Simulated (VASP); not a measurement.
The system is CuO.

```
Cu O
1.0
     2.34185   -1.71130    0.00000
     2.34185    1.71130    0.00000
    -0.85003    0.00000    5.05787
Cu O
2 2
Direct
  0.50000 0.00000 0.50000
  0.00000 0.50000 0.00000
  0.41840 0.58160 0.75000
  0.58160 0.41840 0.25000
```

Base run:

- Program: VASP 6.6.1
- Functional: PBE
- Potentials or basis: VASP PAW PBE potentials, release 64 (Cu_sv_GW, O)
- Cutoff: 820 eV
- k mesh: 10 × 10 × 5
- Occupations: gaussian, width 0.019 eV
- Spin: no spin polarisation

Its results: band gap on the k mesh zero (bands 25 and 26 overlap by 0.60 eV); pressure 4.8 GPa; largest force 0.254 eV/Å.

**Question.** The run is repeated on the same cell with these changes: functional from PBE to RPBE; occupations from gaussian, width 0.019 eV to fermi-dirac, width 0.05 eV. What comes out?

**Answer.** Band gap on the k mesh zero (bands 25 and 26 overlap by 0.59 eV); pressure 10.5 GPa; largest force 0.188 eV/Å.

Caveats: the cell stands under pressure; semilocal functionals often make such compounds metallic where correlation or magnetic order opens a gap, which also shifts bond lengths; the PAW data sets were made with another functional, which shifts forces and pressure a little (at least some runs).

Wall-clock times with 4 atoms in the input: PBE single point, 3.6 min on one MPI rank of AMD EPYC 9R45 (Zen 5); RPBE single point, 5.9 min on one MPI rank of Intel Xeon Platinum 8488C (Sapphire Rapids). Launch command: `mpirun -np 1 vasp_std > vasp.out`. Each time covers all that its run computed. The hosts were shared with other jobs, which can slow a run.
